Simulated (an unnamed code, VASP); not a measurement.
# Two plane-wave programs on RbCl

Contents of POSCAR:

```
RbCl
1.0
    0.0000000000      3.3058128222      3.3058128222
    3.3058128222      0.0000000000      3.3058128222
    3.3058128222      3.3058128222      0.0000000000
Rb Cl
1 1
Direct
    0.0000000000      0.0000000000      0.0000000000
    0.5000000000      0.5000000000      0.5000000000
```

The input INCAR.step1:

```
  ALGO = Normal
  EDIFF = 1E-5
  ENCUT = 550
  GGA = PE
  GGA_COMPAT = False
  ISMEAR = 0
  LASPH = True
  LCHARG = False
  LREAL = False
  LWAVE = True
  NBANDS = 15
  NELM = 120
  PREC = Accurate
  SIGMA = 0.01
```

The input INCAR.step2:

```
  ALGO = Normal
  EDIFF = 1E-6
  ENCUT = 550
  GGA_COMPAT = False
  ISIF = 2
  ISMEAR = 0
  ISTART = 1
  LASPH = True
  LCHARG = False
  LMIXTAU = True
  LREAL = False
  LWAVE = False
  METAGGA = R2SCAN
  NBANDS = 15
  NELM = 120
  PREC = Accurate
  SIGMA = 0.01
```

KPOINTS

```
k-points
0
Gamma
  6 6 6
```

Input for the unnamed code:

```yaml
crystal:
  lattice:
    - [0.0, 3.3058128222, 3.3058128222]
    - [3.3058128222, 0.0, 3.3058128222]
    - [3.3058128222, 3.3058128222, 0.0]
  atoms:
    - { symbol: Rb, position: [0.0, 0.0, 0.0] }
    - { symbol: Cl, position: [0.5, 0.5, 0.5] }
kpoints:
  mp_grid: { grid: [6, 6, 6] }
  band_path:
    path:
      - [0.0, 0.0, 0.0]
      - [0.5, 0.0, 0.5]
      - [0.625, 0.25, 0.625]
      - [0.375, 0.375, 0.75]
      - [0.5, 0.5, 0.5]
      - [0.5, 0.25, 0.75]
    npoints: 1
hamiltonian:
  xc: r2scan
scf:
  occupations: { method: fixed }
  n_extra_bands: 4
output:
  forces: true
  stress: true
  eigenvalues: true
```

Alike in both runs: task single point; functional r2SCAN; k mesh 6 × 6 × 6; no spin polarisation.

```csv
,VASP,unnamed code
version,VASP 6.6.1,unnamed code
potentials or method,"VASP PAW PBE potentials, release 64 (Rb_sv, Cl)","plane waves, PAW"
plane-wave cutoff (eV),550,500
occupations,"gaussian, width 0.01 eV",fixed
valence electrons in the cell,16,16
```

|  | VASP | unnamed code | unnamed code less VASP |
| --- | --- | --- | --- |
| gap on the k mesh at the Fermi level (eV) | 5.56 | 5.56 | -0.001 |
| pressure (GPa) | 0.0 | 0.0 | -0.01 |

VASP's potentials were made for PBE, not for r2SCAN.

Cost of the runs:

- unnamed code: 1.9 s of wall time on 2 threads of an AMD EPYC 7R13 (Zen 3), started by `dft run input.yaml --threads 2 --pin off --max-ram 2211MiB --backend cpu --events-out ev --progress --plain --runs-dir out`.

Each run was timed once on a shared host, so it is rough. A run may also have computed things that aren't shown. The unnamed code was a development build.
